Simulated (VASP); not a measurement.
W: single point with PBE

The system is W, a slab with vacuum.

```
W
1.0
     3.22883    0.00000    0.00000
     0.00000    3.22883    0.00000
     0.00000    0.00000   29.80361
W
4
Direct
  0.00000 0.00000 0.63864
  0.50000 0.50000 0.68371
  0.00000 0.00000 0.74270
  0.50000 0.50000 0.78591
```

```yaml
Program: VASP 6.6.1
Task: single point
Functional: PBE
Potentials_or_basis: VASP PAW PBE potentials, release 64 (W_sv)
Cutoff: 400 eV
k_mesh: 10 × 10 × 1
Occupations: methfessel-paxton, width 0.1 eV
Spin: no spin polarisation
Dipole_correction: yes
Further_INCAR_settings: ALGO = Normal; EDIFF = 1e-06; NBANDS = 36; NELMDL = -8
```

```
Largest force          : 0.753 eV/Å
Band gap on the k mesh : zero (bands 28 and 29 overlap by 1.40 eV)
```

Forces in eV/Å, atoms in the order of the input:
```
W    0.000  0.000  0.753
W    0.000  0.000 -0.545
W    0.000  0.000 -0.209
W    0.000  0.000  0.002
```

Levels at points of the mesh, in eV from the Fermi level:
```
           k point  band 25  band 26  band 27  band 28  band 29  band 30  band 31  band 32
(0.00, 0.00, 0.00)    -0.64    -0.25    -0.12    -0.12    -0.11    -0.06     0.10     0.89
(0.50, 0.00, 0.00)    -1.13    -1.08    -0.39    -0.36     1.27     1.47     1.81     1.90
(0.50, 0.50, 0.00)    -1.36    -1.36     1.23     1.23     1.62     1.72     2.39     2.39
```

Wall time 7 min on 1 thread of Intel(R) Xeon(R) 6975P-C (Granite Rapids), with other jobs on the host, peak memory 0.37 GiB.

Caveat: spin-orbit coupling is left out, which moves the levels of the heavy elements.
